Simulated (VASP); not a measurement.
Runs of VASP 6.6.1 on TaN. The structure is that of space group Cmc2_1 (No. 36), or close to it. The cells are those of the table. 

| cell | gap on the mesh (eV) | pressure (GPa) | largest force (eV/Å) |
| --- | --- | --- | --- |
| a = 3.707, b = 3.032, c = 5.598 Å, angles 90.0, 90.0, 127.7°, 4 atoms | none | 29.9 | 5.12 |
| a = 2.654, b = 3.381, c = 6.052 Å, angles 90.0, 90.0, 113.1°, 4 atoms | none | 18.1 | 2.35 |
| a = 3.590, b = 2.916, c = 6.052 Å, angles 90.0, 90.0, 128.0°, 4 atoms | none | (b) | 4.15 |
| a = 2.771, b = 3.497, c = 5.598 Å, angles 90.0, 90.0, 113.3°, 4 atoms | none | (a) | 3.99 |
| a = 3.356, b = 2.685, c = 6.959 Å, angles 90.0, 90.0, 128.7°, 4 atoms | none | 23.0 | 4.27 |

Alike in all rows: task single point; level PBEsol; potentials or basis VASP PAW PBE potentials, release 64 (Ta_pv, N); no spin polarisation; k mesh 15 × 15 × 8; cutoff (eV) 520; smearing gaussian 0.15 eV.

Task: Fill in the values left out.

Result: (a) 29.0; (b) 17.8.

Caveats: the PAW data sets were made with another functional, which shifts forces and pressure a little; spin-orbit coupling is left out, which moves the levels of the heavy elements; the stress differs along the axes, from -16 to 57 GPa (at least some runs); the stress differs along the axes, from -22 to 64 GPa (at least some runs); the stress differs along the axes, from -16 to 64 GPa (at least some runs); the stress differs along the axes, from -24 to 82 GPa (at least some runs).

A k mesh can miss the band edges, and the runs leave out spin-orbit coupling on Ta.

A gap of «none» marks levels without a gap at the run's occupations.

Run times: 5 timed runs behind this (PBEsol single point; inputs of 4 atoms) took 2 to 2.6 min of wall time each (median 2.5 min), on one MPI rank of Intel Xeon 6975P-C (Granite Rapids). Launch command: `mpirun -np 1 vasp_std > vasp.out`. The hosts were shared with other jobs.
